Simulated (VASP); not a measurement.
# LaBe2 (Pmmn) in VASP: single point with PBE

Aim: the single point of LaBe2 with PBE.

Everything below comes from runs of VASP 6.6.1. Logs are shortened: lines on timing, memory, paths and dates and some standing lists are left out, and cuts for length are marked.

### Step 1. The cell of the first run

It takes space group Pmmn (No. 59, orthorhombic). Conventional cell: a = 4.076 Å, b = 4.192 Å, c = 6.178 Å, α = 90.00°, β = 90.00°, γ = 90.00°. Within 3.9 Å of La (site symmetry mm2) lie 8 Be at 3.00 to 3.46 Å and 4 La at 3.22 Å. Within 2.8 Å of Be (site symmetry m) lie 4 Be at 2.09 to 2.25 Å.

The cell was generated, and may not be a known phase.

### Step 2. Single point, PBE

The input, INCAR:

```
SYSTEM = LaBe2
ALGO = Normal
EDIFF = 1E-6
ENCUT = 600
GGA = PE
GGA_COMPAT = .FALSE.
ISIF = 2
ISMEAR = 0
LASPH = .TRUE.
LCHARG = .TRUE.
LELF = .TRUE.
LMAXMIX = 6
LREAL = .FALSE.
LVHAR = .TRUE.
LWAVE = .FALSE.
NBANDS = 24
NELM = 200
PREC = Accurate
SIGMA = 0.2
```

The input, KPOINTS:

```
k-points
0
G
  5 4 3
  0 0 0
```

The input, POSCAR:

```
LaBe2
1.0
    4.0755063780      0.0000000000      0.0000000000
    0.0000000000      4.1921379547      0.0000000000
    0.0000000000      0.0000000000      6.1775693653
La Be
2 4
Direct
    0.0000000000      0.5000000000      0.6099949260
    0.5000000000      0.0000000000      0.3900050740
    0.5000000000      0.7493796230     -0.0768136479
    0.5000000000      0.2506203770     -0.0768136479
    0.0000000000      0.7506203770      1.0768136479
    0.0000000000      0.2493796230      1.0768136479
```

Potentials or basis: VASP PAW PBE potentials, release 64 (La, Be).

On the command line:

```console
> cat potpaw_PBE.64/La/POTCAR potpaw_PBE.64/Be/POTCAR > POTCAR
> mpirun -np 1 vasp_std > vasp.out
```

OUTCAR:

```text
SYSTEM = LaBe2
   EDIFF = 1E-6
   ENCUT = 600
   GGA = PE
   ISIF = 2
   ISMEAR = 0
   LASPH = .TRUE.
   LREAL = .FALSE.
   NELM = 200
   PREC = Accurate

 ion  position               nearest neighbor table
   1  0.000  0.500  0.610-   3 3.00   4 3.00   3 3.00   4 3.00   2 3.22   2 3.22   2 3.22   2 3.22

   2  0.500  0.000  0.390-   5 3.00   6 3.00   5 3.00   6 3.00   1 3.22   1 3.22   1 3.22   1 3.22

   3  0.500  0.749  0.923-   4 2.09   4 2.10   5 2.25   5 2.25   1 3.00   1 3.00
   4  0.500  0.251  0.923-   3 2.09   3 2.10   6 2.25   6 2.25   1 3.00   1 3.00
   5  0.000  0.751  0.077-   6 2.09   6 2.10   3 2.25   3 2.25   2 3.00   2 3.00
   6  0.000  0.249  0.077-   5 2.09   5 2.10   4 2.25   4 2.25   2 3.00   2 3.00

  LATTYP: Found a simple orthorhombic cell.
 ALAT       =     4.0755063780
 B/A-ratio  =     1.0286176897
 C/A-ratio  =     1.5157795848

  Lattice vectors:

 A1 = (   4.0755063780,   0.0000000000,   0.0000000000)
 A2 = (   0.0000000000,   4.1921379547,   0.0000000000)
 A3 = (   0.0000000000,   0.0000000000,   6.1775693653)

Analysis of symmetry for initial positions (statically):
=====================================================================
 Subroutine PRICEL returns:
 Original cell was already a primitive cell.

 Routine SETGRP: Setting up the symmetry group for a
 simple orthorhombic supercell.

 Subroutine GETGRP returns: Found  8 space group operations
 (whereof  4 operations were pure point group operations)
 out of a pool of  8 trial point group operations.

The static configuration has the point symmetry C_2v.
 The point group associated with its full space group is D_2h.

Analysis of symmetry for dynamics (positions and initial velocities):
=====================================================================
 Subroutine PRICEL returns:
 Original cell was already a primitive cell.

 Routine SETGRP: Setting up the symmetry group for a
 simple orthorhombic supercell.

 Subroutine GETGRP returns: Found  8 space group operations
 (whereof  4 operations were pure point group operations)
 out of a pool of  8 trial point group operations.

The dynamic configuration has the point symmetry C_2v.
 The point group associated with its full space group is D_2h.

 Subroutine INISYM returns: Found  8 space group operations
 (whereof  4 operations are pure point group operations),
 and found     1 'primitive' translations

----------------------------------------------------------------------------------------

                                     Primitive cell

  volume of cell :     105.5443

  direct lattice vectors                    reciprocal lattice vectors
     4.075506378  0.000000000  0.000000000     0.245368282  0.000000000  0.000000000
     0.000000000  4.192137955  0.000000000     0.000000000  0.238541768  0.000000000
     0.000000000  0.000000000  6.177569365     0.000000000  0.000000000  0.161875965

  length of vectors
     4.075506378  4.192137955  6.177569365     0.245368282  0.238541768  0.161875965

  position of ions in fractional coordinates (direct lattice)
     0.000000000  0.500000000  0.609994926
     0.500000000  0.000000000  0.390005074
     0.500000000  0.749379623  0.923186352
     0.500000000  0.250620377  0.923186352
     0.000000000  0.750620377  0.076813648
     0.000000000  0.249379623  0.076813648

  ion indices of the primitive-cell ions
   primitive index   ion index
                 1           1
                 2           2
                 3           3
                 4           4
                 5           5
                 6           6

----------------------------------------------------------------------------------------

 KPOINTS: k-points

Automatic generation of k-mesh.
 Grid dimensions read from file:
 generate k-points for:    5    4    3

 Generating k-lattice:

  Cartesian coordinates                     Fractional coordinates (reciprocal lattice)
     0.049073656  0.000000000  0.000000000     0.200000000  0.000000000  0.000000000
     0.000000000  0.059635442  0.000000000     0.000000000  0.250000000  0.000000000
     0.000000000  0.000000000  0.053958655     0.000000000  0.000000000  0.333333333

  Length of vectors
     0.049073656  0.059635442  0.053958655

  Shift w.r.t. Gamma in fractional coordinates (k-lattice)
     0.000000000  0.000000000  0.000000000

 Subroutine IBZKPT returns following result:
 ===========================================

 Found     18 irreducible k-points:

 Following reciprocal coordinates:
            Coordinates               Weight
  0.000000  0.000000  0.000000      1.000000
  0.200000  0.000000  0.000000      2.000000
  0.400000  0.000000  0.000000      2.000000
  0.000000  0.250000  0.000000      2.000000
  0.200000  0.250000  0.000000      4.000000
  0.400000  0.250000  0.000000      4.000000
[... 10 lines left out ...]
  0.200000  0.500000  0.333333      4.000000
  0.400000  0.500000  0.333333      4.000000
   k-points           NKPTS =     18   k-points in BZ     NKDIM =     18   number of bands    NBANDS=     24
   number of dos      NEDOS =    301   number of ions     NIONS =      6
   total plane-waves  NPLWV =  64800
   dimension x,y,z NGX =    36 NGY =   36 NGZ =   50
   dimension x,y,z NGXF=    72 NGYF=   72 NGZF=  100
   ions per type =               2   4
   NGX,Y,Z   is equivalent  to a cutoff of  14.68, 14.28, 13.46 a.u.
   NGXF,Y,Z  is equivalent  to a cutoff of  29.37, 28.55, 26.91 a.u.
 SYSTEM =  LaBe2
   PREC   = accura    normal or accurate (medium, high low for compatibility)
   ISTART =      0    job   : 0-new  1-cont  2-samecut
   ICHARG =      2    charge: 1-file 2-atom 10-const
   ISPIN  =      1    spin polarized calculation?
   LNONCOLLINEAR =      F non collinear calculations
   LSORBIT =      F    spin-orbit coupling
   LASPH  =      T    aspherical Exc in radial PAW
   ENCUT  =  600.0 eV  44.10 Ry    6.64 a.u.   8.14  8.37 12.34*2*pi/ulx,y,z
   NELM   =    200;   NELMIN=  2; NELMDL= -5     # of ELM steps
   EDIFF  = 0.1E-05   stopping-criterion for ELM
   LREAL  =      F    real-space projection
   EDIFFG = 0.1E-04   stopping-criterion for IOM
   NSW    =      0    number of steps for IOM
   IBRION =     -1    ionic relax: 0-MD 1-quasi-New 2-CG
   NFREE  =      0    steps in history (QN), initial steepest desc. (CG)
   ISIF   =      2    stress and relaxation
   ISYM   =      2    0-nonsym 1-usesym 2-fastsym
   POTIM  = 0.5000    time-step for ionic-motion
   TEBEG  =    0.0;   TEEND  =   0.0 temperature during run
   PSTRESS=    0.0 pullay stress
   NELECT =      30.0000    total number of electrons
   NUPDOWN=      -1.0000    fix difference up-down
   EMIN   =  10.00;   EMAX   =-10.00  energy-range for DOS
   EFERMI =   0.00;   METHOD = LEGACY
   ISMEAR =     0;   SIGMA  =   0.20  broadening in eV -4-tet -1-fermi 0-gaus
   EFERMI_NEDOS =   21; number of points for ismear=-14 and -15
   IALGO  =     38    algorithm
   IMIX   =      4    mixing-type and parameters
     AMIX     =   0.40;   BMIX     =  1.00
     AMIX_MAG =   1.60;   BMIX_MAG =  1.00
  volume/ion in A,a.u.               =      17.59       118.71
  Fermi-wavevector in a.u.,A,eV,Ry     =   1.076392  2.034085 15.763969  1.158619
  Thomas-Fermi vector in A             =   2.212275
   LORBIT       =      0    0 simple, 1 ext, 2 COOP (PROOUT), +10 PAW based schemes
   GGA     = PE    functional components
   LHFCALC =     F    Hartree Fock is set to
   AEXX    =    0.0000 exact exchange contribution
   IVDW    =     0    specifies the selected vdW correction
   LEPSILON=     F    determine dielectric tensor
   LRPA    =     F    only Hartree local field effects (RPA)
 non-spin polarized calculation
 Gauss-broadening in eV      SIGMA  =   0.20
  energy-cutoff  :      600.00
  volume of cell :      105.54
 maximum number of plane-waves:      3548
 NGX is ok and might be reduce to    36

 number of electron      30.0000000 magnetization

 Free energy of the ion-electron system (eV)
  ---------------------------------------------------
  ext. energy  EPLUGINS =         0.00000000
  ---------------------------------------------------
  free energy    TOTEN  =       -22.54539450 eV

  energy without entropy =      -22.46229839  energy(sigma->0) =      -22.50384644

 E-fermi :   7.2327     XC(G=0):  -9.9756

 val. band max:        7.1486611773   @ k =   0.0000   0.5000   0.0000
 cond. band min:       7.2400979380   @ k =   0.4000   0.2500   0.3333
 fundamental gap:      0.0914367606
 Fermi energy:         7.2326624044

 k-point     1 :       0.0000    0.0000    0.0000
  band No.  band energies     occupation
      1     -25.4439      2.00000
      2     -24.7923      2.00000
      3      -9.7250      2.00000
      4      -9.5529      2.00000
      5      -9.1105      2.00000
      6      -8.8525      2.00000
[... 16 lines left out ...]
     23       9.3664      0.00000
     24       9.6372      0.00000

 k-point     2 :       0.2000    0.0000    0.0000
  band No.  band energies     occupation
      1     -25.3763      2.00000
      2     -24.8478      2.00000
      3      -9.7356      2.00000
      4      -9.5805      2.00000
      5      -9.2411      2.00000
      6      -8.6474      2.00000
[... 16 lines left out ...]
     23       9.3411      0.00000
     24       9.3597      0.00000

 k-point     3 :       0.4000    0.0000    0.0000
  band No.  band energies     occupation
      1     -25.2036      2.00000
      2     -25.0009      2.00000
      3      -9.8309      2.00000
      4      -9.5940      2.00000
      5      -9.1927      2.00000
      6      -8.6948      2.00000
[... 16 lines left out ...]
     23       9.4165      0.00000
     24       9.6544      0.00000
[... 352 lines left out ...]
 k-point    17 :       0.2000    0.5000    0.3333
  band No.  band energies     occupation
      1     -25.0982      2.00000
      2     -25.0982      2.00000
      3      -9.9116      2.00000
      4      -9.9116      2.00000
      5      -8.9795      2.00000
      6      -8.9795      2.00000
[... 16 lines left out ...]
     23       9.4470      0.00000
     24       9.4471      0.00000

 k-point    18 :       0.4000    0.5000    0.3333
  band No.  band energies     occupation
      1     -25.0798      2.00000
      2     -25.0798      2.00000
      3     -10.1797      2.00000
      4     -10.1797      2.00000
      5      -8.9452      2.00000
      6      -8.9452      2.00000
[... 16 lines left out ...]
     23       9.7822      0.00000
     24       9.7837      0.00000

------------------------ aborting loop because EDIFF is reached ----------------------------------------

  FORCE on cell =-STRESS in cart. coord.  units (eV):
  Direction    XX          YY          ZZ          XY          YZ          ZX
  --------------------------------------------------------------------------------------
  -------------------------------------------------------------------------------------
  Total        0.2434316      0.0129407      0.0363019      0.0000000      0.0000000      0.0000000
  in kB        3.6953258      0.1964409      0.5510680      0.0000000      0.0000000      0.0000000
  external PRESSURE =       1.4809449 kB  Pullay stress =       0.0000000 kB

 VOLUME and BASIS-vectors are now :
 -----------------------------------------------------------------------------
  energy-cutoff  :      600.00
  volume of cell :      105.54
      direct lattice vectors                 reciprocal lattice vectors
     4.075506378  0.000000000  0.000000000     0.245368282  0.000000000  0.000000000
     0.000000000  4.192137955  0.000000000     0.000000000  0.238541768  0.000000000
     0.000000000  0.000000000  6.177569365     0.000000000  0.000000000  0.161875965

 POSITION                                       TOTAL-FORCE (eV/Angst)
 -----------------------------------------------------------------------------------
      0.00000      2.09607      3.76829         0.000000     -0.000000      0.003785
      2.03775      0.00000      2.40928         0.000000     -0.000000     -0.003785
      2.03775      3.14150      5.70305        -0.000000      0.046198      0.007005
      2.03775      1.05064      5.70305         0.000000     -0.046198      0.007005
      0.00000      3.14670      0.47452         0.000000     -0.046198     -0.007005
      0.00000      1.04543      0.47452        -0.000000      0.046198     -0.007005
 -----------------------------------------------------------------------------------
    total drift:                                0.000000     -0.000000     -0.000000

  FREE ENERGIE OF THE ION-ELECTRON SYSTEM (eV)
  ---------------------------------------------------
  free  energy   TOTEN  =       -22.5453944954 eV

  energy  without entropy=      -22.4622983878  energy(sigma->0) =      -22.50384644
```

Run time: 48 s. Hardware: 1 thread of Intel Xeon 8481C, shared host; peak memory 0.28 GiB.

What came out:

- Free energy: -22.5454 eV
- Pressure: 0.1 GPa
- Largest force: 0.047 eV/Å
- Band gap on the k mesh: zero (bands 15 and 16 overlap by 1.00 eV)

Forces in eV/Å, atoms in the order of the input:
```
La   0.000  0.000  0.004
La   0.000  0.000 -0.004
Be   0.000  0.046  0.007
Be   0.000 -0.046  0.007
Be   0.000 -0.046 -0.007
Be   0.000  0.046 -0.007
```

Levels at points of the mesh, in eV from the Fermi level:
| k point | band 13 | band 14 | band 15 | band 16 | band 17 | band 18 |
| --- | --- | --- | --- | --- | --- | --- |
| (0.00, 0.00, 0.00) | -1.15 | -0.95 | 0.44 | 0.50 | 0.79 | 0.89 |
| (0.00, 0.50, 0.00) | -0.08 | -0.08 | 0.47 | 0.47 | 1.07 | 1.07 |

Caveat: the k points lie up to 0.37 Å⁻¹ apart, too coarse for converged energies and pressures of a metal; spin-orbit coupling is left out, which moves the levels of the heavy elements.

The gap in the log of VASP goes by the Fermi energy; the results here count the filled bands.